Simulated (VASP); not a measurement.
Set up this calculation in VASP 6.6.1, as the native input.

* Task: density of states
* Functional: PBE
* Potentials or basis: VASP PAW PBE potentials, release 64 (Fe)
* Cutoff: 520 eV
* k mesh: 17 × 17 × 17
* Occupations: fermi-dirac, width 0.03 eV
* Spin: no spin polarisation
* Dipole correction: no
* k mesh for the DOS: 26 × 26 × 26
* Occupations for the DOS: tetrahedron
* Further INCAR settings: ALGO = Normal; EDIFF = 1e-06

Fe:

```
CELL_PARAMETERS angstrom
0.00000 1.82778 1.82778
1.82778 0.00000 1.82778
1.82778 1.82778 0.00000
ATOMIC_POSITIONS crystal
Fe 0.00000 0.00000 0.00000
```

One way to write it, as run:

POSCAR

```
Fe
1.0
    0.0000000000      1.8277755852      1.8277755852
    1.8277755852      0.0000000000      1.8277755852
    1.8277755852      1.8277755852      0.0000000000
Fe
1
Direct
    0.0000000000      0.0000000000      0.0000000000
```

INCAR.step1

```
SYSTEM = Fe
PREC = Accurate ; ENCUT = 520
EDIFF = 1E-6 ; ISMEAR = -1
SIGMA = 0.03 ; LREAL = .FALSE.
LASPH = .TRUE. ; NELM = 100
ALGO = Normal ; ISIF = 2
LWAVE = .FALSE. ; LCHARG = .TRUE.
LMAXMIX = 4 ; GGA = PE
NBANDS = 10
```

KPOINTS.step1

```
Automatic mesh
0
G
  17 17 17
  0 0 0
```

INCAR.step2

```
SYSTEM = Fe
PREC = Accurate ; ENCUT = 520
EDIFF = 1E-6 ; ISMEAR = -5
SIGMA = 0.03 ; LREAL = .FALSE.
LASPH = .TRUE. ; NELM = 100
ALGO = Normal ; ISIF = 2
LWAVE = .FALSE. ; LCHARG = .FALSE.
LMAXMIX = 4 ; GGA = PE
LORBIT = 10 ; NEDOS = 1001
ICHARG = 11
```

KPOINTS.step2

```
Automatic mesh
0
G
  26 26 26
  0 0 0
```

Potentials or basis: VASP PAW PBE potentials, release 64 (Fe).

Launch:

```bash
$ cat potpaw_PBE.64/Fe/POTCAR > POTCAR
$ cp INCAR.step1 INCAR
$ cp KPOINTS.step1 KPOINTS
$ mpirun -np 1 vasp_std > vasp.out
$ cp INCAR.step2 INCAR
$ cp KPOINTS.step2 KPOINTS
$ mpirun -np 1 vasp_std > vasp.out
```

Results of the run:

| Property | Result |
| --- | --- |
| Valence electrons inside the program's atomic spheres | Fe 7.12 |

Caveat: the run has no spin polarisation.

It took 17 s on 1 thread of Intel(R) Xeon(R) 6975P-C (Granite Rapids), with other jobs on the host, peak memory 0.17 GiB.
